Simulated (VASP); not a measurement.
# Co (P6_3/mmc) in VASP: further runs

Co is run at these levels: PBEsol; tasks: single point.

All numbers are computed with VASP 6.6.1; they aren't measurements. Logs are shortened: lines on timing, memory, paths and dates and some standing lists are left out, and cuts for length are marked.

### Step 1. The cell of the first run

It takes space group P6_3/mmc (No. 194, hexagonal). The conventional cell has a = 2.452 Å, b = 2.452 Å, c = 7.964 Å, α = 90.00°, β = 90.00°, γ = 120.00°. Co (site symmetry -3m) has 12 Co at 2.44 to 2.45 Å within 3.2 Å. Within 3.2 Å of Co (site symmetry -6m2) lie 12 Co at 2.44 to 2.45 Å.

### Step 2. Single point, PBEsol, collinear spin, ferromagnetic start

INCAR

```
  ALGO = Fast
  EDIFF = 1E-7
  ENCUT = 520
  GGA = PS
  ISIF = 2
  ISMEAR = 0
  ISPIN = 2
  LASPH = T
  LCHARG = F
  LMAXMIX = 4
  LORBIT = 11
  LREAL = F
  LWAVE = F
  MAGMOM = 2.32 2.32 2.32 2.32
  NBANDS = 30
  NELM = 150
  PREC = Accurate
  SIGMA = 0.1
```

KPOINTS

```
k-points
0
Gamma
  6 6 2
```

POSCAR

```
Co
1.0
    2.4519481203      0.0000000000      0.0000000000
   -1.2259740601      2.1234493609      0.0000000000
    0.0000000000      0.0000000000      7.9639591306
Co
4
Direct
    0.0000000000      0.0000000000      0.0000000000
    0.3333333333      0.6666666667      0.2500000000
    0.0000000000      0.0000000000      0.5000000000
    0.6666666667      0.3333333333      0.7500000000
```

Potentials or basis: VASP PAW PBE potentials, release 64 (Co).

Run with:

```
$ cat potpaw_PBE.64/Co/POTCAR > POTCAR
$ mpirun -np 1 vasp_std > vasp.out
```

OUTCAR:

```text
EDIFF = 1E-7
   ENCUT = 520
   GGA = PS
   ISIF = 2
   ISMEAR = 0
   ISPIN = 2
   LASPH = T
   LORBIT = 11
   LREAL = F
   NELM = 150
   PREC = Accurate

 ion  position               nearest neighbor table
   1  0.000  0.000  0.000-   2 2.44   4 2.44   2 2.44   4 2.44   4 2.44   2 2.44
   2  0.333  0.667  0.250-   1 2.44   3 2.44   1 2.44   3 2.44   1 2.44   3 2.44
   3  0.000  0.000  0.500-   2 2.44   4 2.44   2 2.44   4 2.44   4 2.44   2 2.44
   4  0.667  0.333  0.750-   1 2.44   3 2.44   1 2.44   3 2.44   1 2.44   3 2.44

  LATTYP: Found a hexagonal cell.
 ALAT       =     2.4519481203
 C/A-ratio  =     3.2480129023

  Lattice vectors:

 A1 = (   2.4519481203,   0.0000000000,   0.0000000000)
 A2 = (  -1.2259740601,   2.1234493609,   0.0000000000)
 A3 = (   0.0000000000,   0.0000000000,   7.9639591306)

Analysis of symmetry for initial positions (statically):
=====================================================================
 Subroutine PRICEL returns:
 Original cell was already a primitive cell.

 Routine SETGRP: Setting up the symmetry group for a
 hexagonal supercell.

 Subroutine GETGRP returns: Found 24 space group operations
 (whereof 12 operations were pure point group operations)
 out of a pool of 24 trial point group operations.

The static configuration has the point symmetry D_3d.
 The point group associated with its full space group is D_6h.

Analysis of symmetry for dynamics (positions and initial velocities):
=====================================================================
 Subroutine PRICEL returns:
 Original cell was already a primitive cell.

 Routine SETGRP: Setting up the symmetry group for a
 hexagonal supercell.

 Subroutine GETGRP returns: Found 24 space group operations
 (whereof 12 operations were pure point group operations)
 out of a pool of 24 trial point group operations.

The dynamic configuration has the point symmetry D_3d.
 The point group associated with its full space group is D_6h.

Analysis of structural, dynamic, and magnetic symmetry:
=====================================================================
 Subroutine PRICEL returns:
 Original cell was already a primitive cell.

 Routine SETGRP: Setting up the symmetry group for a
 hexagonal supercell.

[... 120 lines left out ...]
  Fermi-wavevector in a.u.,A,eV,Ry     =   1.561762  2.951303 33.185989  2.439101
  Thomas-Fermi vector in A             =   2.664780
   LORBIT       =     11    0 simple, 1 ext, 2 COOP (PROOUT), +10 PAW based schemes
   GGA     = PS    functional components
   LHFCALC =     F    Hartree Fock is set to
   AEXX    =    0.0000 exact exchange contribution
   IVDW    =     0    specifies the selected vdW correction
   LEPSILON=     F    determine dielectric tensor
   LRPA    =     F    only Hartree local field effects (RPA)
 spin polarized calculation
 RMM-DIIS sequential band-by-band and
 Gauss-broadening in eV      SIGMA  =   0.10
  energy-cutoff  :      520.00
  volume of cell :       41.47
 maximum number of plane-waves:      1140
   NGX =  9   NGY =  9   NGZ = 29

 number of electron      35.9999943 magnetization       6.2477097

 Free energy of the ion-electron system (eV)
  ---------------------------------------------------
  ext. energy  EPLUGINS =         0.00000000
  ---------------------------------------------------
  free energy    TOTEN  =       -30.99402834 eV

  energy without entropy =      -30.98160423  energy(sigma->0) =      -30.98781629

 E-fermi :  10.7930     XC(G=0): -13.8499

 val. band max:       10.7921536949   @ k =   0.0000   0.0000   0.0000
 cond. band min:      10.8191483971   @ k =   0.3333   0.0000   0.0000
 fundamental gap:      0.0269947022
 Fermi energy:        10.7929561259

 spin component 1

 k-point     1 :       0.0000    0.0000    0.0000
  band No.  band energies     occupation
      1       1.4870      1.00000
      2       3.7880      1.00000
      3       3.7893      1.00000
      4       5.3883      1.00000
      5       7.7257      1.00000
      6       7.7473      1.00000
[... 451 lines left out ...]
     29      22.0504      0.00000
     30      22.0505      0.00000
 Fermi energy:        10.7929561259

 spin component 2

 k-point     1 :       0.0000    0.0000    0.0000
  band No.  band energies     occupation
      1       1.5514      1.00000
      2       3.9204      1.00000
      3       3.9260      1.00000
      4       6.2917      1.00000
      5       8.9998      1.00000
      6       9.0661      1.00000
[... 451 lines left out ...]
     29      22.6507      0.00000
     30      22.6507      0.00000

------------------------ aborting loop because EDIFF is reached ----------------------------------------

  FORCE on cell =-STRESS in cart. coord.  units (eV):
  Direction    XX          YY          ZZ          XY          YZ          ZX
  --------------------------------------------------------------------------------------
  -------------------------------------------------------------------------------------
  Total       -0.2286013     -0.2286013     -0.2762163     -0.0000000      0.0000000      0.0000000
  in kB       -8.8329780     -8.8329780    -10.6727825     -0.0000000      0.0000000      0.0000000
  external PRESSURE =      -9.4462462 kB  Pullay stress =       0.0000000 kB

 VOLUME and BASIS-vectors are now :
 -----------------------------------------------------------------------------
  energy-cutoff  :      520.00
  volume of cell :       41.47
      direct lattice vectors                 reciprocal lattice vectors
     2.451948120  0.000000000  0.000000000     0.407838972  0.235465940  0.000000000
    -1.225974060  2.123449361  0.000000000     0.000000000  0.470931880  0.000000000
     0.000000000  0.000000000  7.963959131     0.000000000  0.000000000  0.125565687

 POSITION                                       TOTAL-FORCE (eV/Angst)
 -----------------------------------------------------------------------------------
      0.00000      0.00000      0.00000         0.000000      0.000000      0.000000
     -0.00000      1.41563      1.99099         0.000000     -0.000000     -0.000000
      0.00000      0.00000      3.98198         0.000000      0.000000      0.000000
      1.22597      0.70782      5.97297        -0.000000      0.000000      0.000000
 -----------------------------------------------------------------------------------
    total drift:                                0.000000     -0.000000      0.000000

  FREE ENERGIE OF THE ION-ELECTRON SYSTEM (eV)
  ---------------------------------------------------
  free  energy   TOTEN  =       -30.9940283424 eV

  energy  without entropy=      -30.9816042343  energy(sigma->0) =      -30.98781629

 total charge

# of ion       s       p       d       tot
------------------------------------------
    1        0.509   0.565   7.293   8.367
    2        0.509   0.563   7.289   8.362
    3        0.509   0.565   7.293   8.367
    4        0.509   0.563   7.289   8.362
--------------------------------------------------
tot          2.036   2.256  29.165  33.458

 magnetization (x)

# of ion       s       p       d       tot
------------------------------------------
    1       -0.016  -0.053   1.632   1.563
    2       -0.015  -0.051   1.642   1.575
    3       -0.016  -0.053   1.632   1.563
    4       -0.015  -0.051   1.642   1.575
--------------------------------------------------
tot         -0.063  -0.208   6.549   6.277
```

stdout:

```text
POSCAR found type information on POSCAR Co
 POSCAR found :  1 types and       4 ions
 scaLAPACK will be used
 -----------------------------------------------------------------------------
|                                                                             |
|                                                                             |
|     You enforced a specific xc type in the INCAR file but a different       |
|     I HOPE YOU KNOW WHAT YOU ARE DOING!                                     |
|                                                                             |
 -----------------------------------------------------------------------------

 LDA part: xc-table for (Slater+PW92), standard interpolation
 POSCAR, INCAR and KPOINTS ok, starting setup
 FFT: planning ... GRIDC
 FFT: planning ... GRID_SOFT
 FFT: planning ... GRID
 WAVECAR not read
 entering main loop
WARNING in EDDRMM: call to ZHEGV failed, returncode =   8  4     29
```

Run time: 29 s. Hardware: 1 thread of Intel Xeon 6975P-C (Granite Rapids), shared host; peak memory 0.17 GiB.

Results:

```yaml
Free_energy: -30.9940 eV
Pressure: -0.9 GPa
Net_moment: 6.25 μB per cell
Site_moments: Co +1.56, +1.57 (each value once) μB
Valence_electrons_inside_the_program's_atomic_spheres: Co 8.37, 8.36 (each value once)
```

Levels at points of the mesh, in eV from the Fermi level:
Spin up:
```tsv
k point	band 17	band 18	band 19	band 20	band 21	band 22	band 23	band 24	band 25	band 26
(0.00, 0.00, 0.00)	-1.78	-1.43	-1.43	-1.09	-1.09	-0.67	-0.67	-0.27	6.64	15.34
(0.50, 0.00, 0.00)	-0.55	-0.46	-0.43	-0.39	0.22	1.37	2.60	3.23	7.30	7.32
(0.00, 0.00, 0.50)	-1.59	-1.59	-1.59	-1.59	-0.85	-0.85	-0.85	-0.85	9.69	9.69
(0.50, 0.00, 0.50)	-0.61	-0.61	-0.47	-0.47	1.32	1.32	2.90	2.90	7.64	7.64
```
Spin down:
```
           k point  band 11  band 12  band 13  band 14  band 15  band 16  band 17  band 18
(0.00, 0.00, 0.00)    -1.17    -0.93    -0.93    -0.86    -0.86    -0.25     0.00     0.00
(0.50, 0.00, 0.00)    -0.85    -0.15    -0.13     0.51     1.21     1.24     1.26     1.26
(0.00, 0.00, 0.50)    -1.14    -1.14    -1.03    -1.03    -1.03    -1.03     0.20     0.20
(0.50, 0.00, 0.50)    -0.91    -0.91    -0.26    -0.26     0.82     0.82     1.22     1.22
```

Caveat: the k points lie up to 0.49 Å⁻¹ apart; the PAW data sets were made with another functional, which shifts forces and pressure a little.

### Step 3. Single point, PBEsol, collinear spin, ferromagnetic start

This run uses another cell than the first one, of 21.13 Å³/atom.

INCAR

```
PREC = Accurate
ENCUT = 520
EDIFF = 1E-6
ISMEAR = 0
SIGMA = 0.1
LREAL = False
LASPH = True
NELM = 150
ALGO = Normal
ISIF = 2
LWAVE = False
LCHARG = True
ISPIN = 2
MAGMOM = 3 3 3 3
LORBIT = 11
LMAXMIX = 4
GGA = PS
LELF = True
LVHAR = True
NBANDS = 30
```

KPOINTS

```
regular mesh
0
Gamma
  6 6 2
```

POSCAR

```
Co
1.0
    3.1005740986      0.0000000000      0.0000000000
   -1.5502870493      2.6851759357      0.0000000000
    0.0000000000      0.0000000000     10.1533115626
Co
4
Direct
    0.0000000000      0.0000000000      0.0000000000
    0.3333333333      0.6666666667      0.2500000000
    0.0000000000      0.0000000000      0.5000000000
    0.6666666667      0.3333333333      0.7500000000
```

Potentials or basis: VASP PAW PBE potentials, release 64 (Co).

Run with:

```
$ cat potpaw_PBE.64/Co/POTCAR > POTCAR
$ mpirun -np 1 vasp_std > vasp.out
```

Run time: 44 s. Hardware: 1 thread of Intel Xeon 6975P-C (Granite Rapids), shared host; peak memory 0.25 GiB.

It converged, with:

```yaml
Free_energy: -22.5544 eV
Pressure: -30.6 GPa
Band_gap_on_the_k_mesh: zero (filled and empty bands overlap)
Net_moment: 8.03 μB per cell
Site_moments: Co +2.10 μB
Valence_electrons_inside_the_program's_atomic_spheres: Co 7.58
```

Stress tensor (GPa, compression positive):
```
-30.21   0.00   0.00
  0.00 -30.21   0.00
  0.00   0.00 -31.44
```

Levels at points of the mesh, in eV from the Fermi level:
Spin up:
| k point | band 19 | band 20 | band 21 | band 22 | band 23 | band 24 | band 25 | band 26 |
| --- | --- | --- | --- | --- | --- | --- | --- | --- |
| (0.00, 0.00, 0.00) | -1.96 | -1.85 | -1.85 | -1.69 | -1.69 | 0.27 | 1.93 | 8.63 |
| (0.50, 0.00, 0.00) | -1.54 | -1.53 | 0.26 | 0.65 | 1.10 | 1.25 | 2.62 | 2.72 |
| (0.00, 0.00, 0.50) | -1.75 | -1.75 | -1.75 | -1.75 | -1.49 | -1.49 | 4.61 | 4.61 |
| (0.50, 0.00, 0.50) | -1.56 | -1.56 | 0.45 | 0.45 | 1.02 | 1.02 | 3.42 | 3.42 |
Spin down:
```csv
k point,band 10,band 11,band 12,band 13,band 14,band 15,band 16,band 17,band 18,band 19
"(0.00, 0.00, 0.00)",-0.32,-0.32,-0.27,-0.27,-0.24,-0.24,0.17,0.19,0.19,0.27
"(0.50, 0.00, 0.00)",-0.32,-0.27,0.06,0.10,0.51,0.51,0.52,0.54,0.54,0.56
"(0.00, 0.00, 0.50)",-0.33,-0.33,-0.33,-0.29,-0.29,-0.29,-0.29,0.23,0.23,0.23
"(0.50, 0.00, 0.50)",-0.26,-0.21,-0.21,-0.02,-0.02,0.40,0.40,0.55,0.55,0.58
```

Caveat: the k points lie up to 0.39 Å⁻¹ apart, too coarse for converged energies and pressures of a metal; the PAW data sets were made with another functional, which shifts forces and pressure a little.
